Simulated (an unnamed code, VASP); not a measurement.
# Mo: VASP beside the unnamed code

The input POSCAR:

```
Mo
1.0
    2.7349737244      0.0000000000      0.0000000000
   -1.3674868622      2.3685567240      0.0000000000
    0.0000000000      0.0000000000      4.9329526323
Mo
2
Direct
    0.3333333333      0.6666666667      0.7500000000
    0.6666666667      0.3333333333      0.2500000000
```

Contents of INCAR.step1:

```
ALGO     = Normal         # electronic algorithm
EDIFF    = 1E-4           # SCF threshold, eV
ENCUT    = 520            # plane-wave cutoff, eV
GGA      = PE             # functional
ISMEAR   = 0              # smearing method
LASPH    = True           # aspherical terms in the spheres
LCHARG   = False          # write CHGCAR
LREAL    = False          # projectors in reciprocal space
LWAVE    = True           # write WAVECAR
NBANDS   = 21             # bands
NELM     = 60             # most SCF steps
PREC     = Accurate       # precision mode
SIGMA    = 0.05           # smearing width, eV
```

INCAR.step2

```
ALGO     = Normal         # electronic algorithm
EDIFF    = 1E-6           # SCF threshold, eV
ENCUT    = 520            # plane-wave cutoff, eV
ISIF     = 2              # what is computed and relaxed
ISMEAR   = 0              # smearing method
ISTART   = 1            
LASPH    = True           # aspherical terms in the spheres
LCHARG   = False          # write CHGCAR
LMIXTAU  = True         
LREAL    = False          # projectors in reciprocal space
LWAVE    = False          # write WAVECAR
METAGGA  = R2SCAN         # meta-GGA
NBANDS   = 21             # bands
NELM     = 60             # most SCF steps
PREC     = Accurate       # precision mode
SIGMA    = 0.05           # smearing width, eV
```

Contents of KPOINTS:

```
k-points
0
Gamma
  18 18 8
```

Input for the unnamed code:

```yaml
crystal:
  lattice:
    - [2.7349737244, 0.0, 0.0]
    - [-1.3674868622, 2.368556724, 0.0]
    - [0.0, 0.0, 4.9329526323]
  atoms:
    - { symbol: Mo, position: [0.3333333333, 0.6666666667, 0.75] }
    - { symbol: Mo, position: [0.6666666667, 0.3333333333, 0.25] }
basis:
  ecutwfc: 500
  ecutrho_ratio: 4
kpoints:
  mp_grid: { grid: [18, 18, 8] }
  band_path:
    path:
      - [[0.0, 0.0, 0.0], [0.5, 0.0, 0.0], [0.33333333, 0.33333333, 0.0], [0.0, 0.0, 0.0], [0.0, 0.0, 0.5], [0.5, 0.0, 0.5], [0.33333333, 0.33333333, 0.5], [0.0, 0.0, 0.5]]
      - [[0.5, 0.0, 0.5], [0.5, 0.0, 0.0]]
      - [[0.33333333, 0.33333333, 0.5], [0.33333333, 0.33333333, 0.0]]
    npoints: 14
hamiltonian:
  xc: r2scan
scf:
  occupations: { method: gaussian, width: 0.05 }
output:
  forces: true
  stress: true
  eigenvalues: true
  populations: true
  dos: { projected: true, de: 0.02, nscf_kmesh: { grid: [27, 27, 12] } }
  bader: true
```

Alike in both runs: task single point; functional r2SCAN; k mesh 18 × 18 × 8; occupations gaussian, width 0.05 eV; no spin polarisation.

```csv
,VASP,unnamed code
version,VASP 6.6.1,unnamed code
potentials or method,"VASP PAW PBE potentials, release 64 (Mo_sv)","scalar-relativistic, plane waves, PAW"
plane-wave cutoff (eV),520,500
valence electrons in the cell,28,28
```

```csv
,VASP,unnamed code,unnamed code less VASP
pressure (GPa),1.0,0.0,-1.01
"traceless stress, the component that is largest in VASP (GPa)",-0.17,0.00,+0.173
```

VASP's potentials were made for PBE, not for r2SCAN.
